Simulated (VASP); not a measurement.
# CoO (I4/mmm) in VASP: a series of runs, part 2 of 2

VASP 6.6.1. Earlier steps stand in the parts before.

### Step 5. Single point, PBEsol, collinear spin, ferromagnetic start

The input, INCAR:

```
SYSTEM = CoO
PREC = Accurate
ENCUT = 700
EDIFF = 1E-6
ISMEAR = -1
SIGMA = 0.05
LREAL = .FALSE.
LASPH = .TRUE.
NELM = 200
ALGO = Normal
ISIF = 2
LWAVE = .FALSE.
LCHARG = .FALSE.
ISPIN = 2
MAGMOM = 3 0
LORBIT = 11
NUPDOWN = 3.0
LMAXMIX = 4
GGA = PS
NBANDS = 22
GGA_COMPAT = .FALSE.
```

The input, KPOINTS:

```
Automatic mesh
0
G
  10 10 10
  0 0 0
```

The input, POSCAR:

```
CoO
1.0
   -1.5080000000      1.5080000000      2.1072475377
    1.5080000000     -1.5080000000      2.1072475377
    1.5080000000      1.5080000000     -2.1072475377
Co O
1 1
Direct
    0.0000000000      0.0000000000      0.0000000000
    0.5000000000      0.5000000000      0.0000000000
```

Potentials or basis: VASP PAW PBE potentials, release 64 (Co_sv, O).

Launch:

```bash
$ cat potpaw_PBE.64/Co_sv/POTCAR potpaw_PBE.64/O/POTCAR > POTCAR
$ mpirun -np 1 vasp_std > vasp.out
```

OUTCAR:

```text
SYSTEM = CoO
   PREC = Accurate
   ENCUT = 700
   EDIFF = 1E-6
   ISMEAR = -1
   LREAL = .FALSE.
   LASPH = .TRUE.
   NELM = 200
   ISIF = 2
   ISPIN = 2
   LORBIT = 11
   NUPDOWN = 3.0
   GGA = PS

 ion  position               nearest neighbor table
   1  0.000  0.000  0.000-   2 2.11   2 2.11   2 2.13   2 2.13   2 2.13   2 2.13
   2  0.500  0.500  0.000-   1 2.11   1 2.11   1 2.13   1 2.13   1 2.13   1 2.13

  LATTYP: Found a body centered tetragonal cell.
 ALAT       =     3.0160000000
 C/A-ratio  =     1.3973790038

  Lattice vectors:
[... 1416 lines left out ...]
  external PRESSURE =     -96.5260705 kB  Pullay stress =       0.0000000 kB

 VOLUME and BASIS-vectors are now :
 -----------------------------------------------------------------------------
  energy-cutoff  :      700.00
  volume of cell :       19.17
      direct lattice vectors                 reciprocal lattice vectors
    -1.508000000  1.508000000  2.107247538     0.000000000  0.331564987  0.237276348
     1.508000000 -1.508000000  2.107247538     0.331564987  0.000000000  0.237276348
     1.508000000  1.508000000 -2.107247538     0.331564987  0.331564987  0.000000000

 POSITION                                       TOTAL-FORCE (eV/Angst)
 -----------------------------------------------------------------------------------
      0.00000      0.00000      0.00000        -0.000000      0.000000      0.000000
      0.00000      0.00000      2.10725         0.000000     -0.000000     -0.000000
 -----------------------------------------------------------------------------------
    total drift:                                0.000000     -0.000000     -0.000000

  FREE ENERGIE OF THE ION-ELECTRON SYSTEM (eV)
  ---------------------------------------------------
  free  energy   TOTEN  =       -14.0485862925 eV

  energy  without entropy=      -14.0197686646  energy(sigma->0) =      -14.03417748

 total charge

# of ion       s       p       d       tot
------------------------------------------
    1        2.145   6.064   6.661  14.870
    2        1.545   3.412   0.000   4.958
--------------------------------------------------
tot          3.690   9.477   6.661  19.828

 magnetization (x)

# of ion       s       p       d       tot
------------------------------------------
    1        0.013   0.010   2.537   2.560
    2        0.030   0.302   0.000   0.332
--------------------------------------------------
tot          0.043   0.312   2.537   2.892
```

OSZICAR:

```text
N       E                     dE             d eps       ncg     rms          rms(c)
DAV:   1     0.262619630735E+03    0.26262E+03   -0.15037E+04 11738   0.296E+03
DAV:   2    -0.518388542537E+01   -0.26780E+03   -0.25388E+03 13462   0.724E+02
DAV:   3    -0.166457942873E+02   -0.11462E+02   -0.11377E+02 12680   0.125E+02
DAV:   4    -0.167540450826E+02   -0.10825E+00   -0.10818E+00 10812   0.105E+01
DAV:   5    -0.167578877648E+02   -0.38427E-02   -0.38426E-02 12400   0.217E+00    0.155E+01
DAV:   6    -0.151942203047E+02    0.15637E+01   -0.21095E+01 13954   0.898E+01    0.273E+01
DAV:   7    -0.140603001752E+02    0.11339E+01   -0.55220E+00 12542   0.547E+01    0.965E+00
DAV:   8    -0.140682586545E+02   -0.79585E-02   -0.20587E-01 11062   0.504E+00    0.532E+00
DAV:   9    -0.140460160264E+02    0.22243E-01   -0.46615E-02 15394   0.401E+00    0.144E+00
DAV:  10    -0.140492856273E+02   -0.32696E-02   -0.99491E-03 13380   0.175E+00    0.330E-01
DAV:  11    -0.140486450067E+02    0.64062E-03   -0.42269E-03 14794   0.103E+00    0.179E-01
DAV:  12    -0.140486692310E+02   -0.24224E-04   -0.31871E-04 10262   0.155E-01    0.166E-01
DAV:  13    -0.140486078818E+02    0.61349E-04   -0.61019E-04 14612   0.424E-01    0.115E-01
DAV:  14    -0.140485926808E+02    0.15201E-04   -0.20091E-04 14912   0.208E-01    0.831E-02
DAV:  15    -0.140485935189E+02   -0.83807E-06   -0.23827E-05 12948   0.105E-01    0.562E-02
DAV:  16    -0.140485864130E+02    0.71059E-05   -0.12209E-05 13652   0.924E-02    0.264E-02
DAV:  17    -0.140485862925E+02    0.12050E-06   -0.79099E-06 12138   0.587E-02
   1 F= -.14048586E+02 E0= -.14034177E+02  d E =-.288176E-01  mag=     3.0000
```

It took 3.3 min on 1 thread of Intel Xeon Platinum 8259CL at 2.50GHz (Skylake/Cascade Lake), shared host; peak memory 0.24 GiB.

What came out:

```yaml
Free_energy: -14.0486 eV
Pressure: -9.7 GPa
Net_moment: 3.00 μB per cell
Site_moments: Co +2.56; O +0.33 μB
Valence_electrons_inside_the_program's_atomic_spheres: Co 14.87; O 4.96
```

Caveat: the cell stands under tension; the PAW data sets were made with another functional, which shifts forces and pressure a little; the total moment is fixed, so each spin has its own Fermi level and the state may be an excited one; a cell with one magnetic atom can't hold antiferromagnetic order, which such compounds often take.

### Step 6. Summary

| level | fixed moment (μB) | k mesh | pressure (GPa) | moment (μB) |
| --- | --- | --- | --- | --- |
| PBEsol | 0.5 | 10 × 10 × 10 | -27.2 | 0.50 |
| PBE | - | 12 × 12 × 12 | -1.0 | 2.91 |
| PBEsol | 3.0 | 10 × 10 × 10 | -9.7 | 3.00 |

Alike in all rows: task single point; potentials or basis VASP PAW PBE potentials, release 64 (Co_sv, O); spin collinear, ferromagnetic start; cell as given; cutoff (eV) 700; smearing fermi-dirac 0.05 eV.

The pressure there spans -27.2 GPa (PBEsol) to -1.0 GPa (PBE); a positive pressure means that this level wants a larger cell, a negative one a smaller.

Caveats: a cell with one magnetic atom can't hold antiferromagnetic order, which such compounds often take; the cell stands under tension (at least some runs); the PAW data sets were made with another functional, which shifts forces and pressure a little (at least some runs); the total moment is fixed, so each spin has its own Fermi level and the state may be an excited one (at least some runs).

Total energies depend on the potentials used, so only differences within one code and one set of settings carry meaning.
